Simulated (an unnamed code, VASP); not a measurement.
# Cd3Te2: VASP beside the unnamed code

```
CELL_PARAMETERS angstrom
4.40000 0.00000 0.00000
0.00000 4.40000 0.00000
0.00000 0.00000 8.60000
ATOMIC_POSITIONS crystal
Cd 0.50000 0.50000 0.34000
Cd 0.50000 0.50000 0.66000
Cd 0.00000 0.00000 0.00000
Te 0.00000 0.50000 0.17500
Te 0.50000 0.00000 0.82500
```

Alike in both runs: task relaxation of cell and atoms; functional PBE; k mesh 4 × 4 × 2; occupations gaussian, width 0.2 eV; no spin polarisation.

|  | VASP | unnamed code |
| --- | --- | --- |
| version | VASP 6.6.1 | unnamed code |
| potentials or method | VASP PAW PBE potentials, release 64 (Cd, Te) | scalar-relativistic, plane waves, PAW |
| plane-wave cutoff (eV) | 600 | 420 |
| valence electrons in the cell | 48 | 92 |

The unnamed code gave:

| Quantity | Value |
| --- | --- |
| gap on the k mesh at the Fermi level, each at its own relaxed structure (eV) | 0.17 |
| relaxed volume (Å³/atom) | 41.03 |
| relaxed length of the cell vector where the two differ most in proportion (Å) | 9.529 |

**Question.** Estimate VASP's values.

**Answer.** gap on the k mesh at the Fermi level, each at its own relaxed structure (eV): 0.17; relaxed volume (Å³/atom): 41.28; relaxed length of the cell vector where the two differ most in proportion (Å): 9.569.

VASP's potentials hold 48 valence electrons a cell and the unnamed code's 92, so a difference there can come from the potentials and not from the codes.

Neither program's run includes spin-orbit coupling. Noted on VASP's run: the volume moved by over 15 %.

How long it took:

|  | VASP | unnamed code |
| --- | --- | --- |
| wall time | not given | 51 s |
| run on | 1 core | 1 thread |
| processor | Intel Xeon 8259CL | Arm Neoverse V2 |
| launch command | `mpirun -np 1 vasp_std > vasp.out` | `dft run input.yaml --threads 1 --pin off --max-ram 2560MiB --backend cpu --events-out ev --progress --plain --runs-dir out` |

Each run was timed once on a shared host, so it is rough. The unnamed code's time covers its whole relaxation, of 5 steps. The unnamed code was a development build. These times show the scale of the cost.
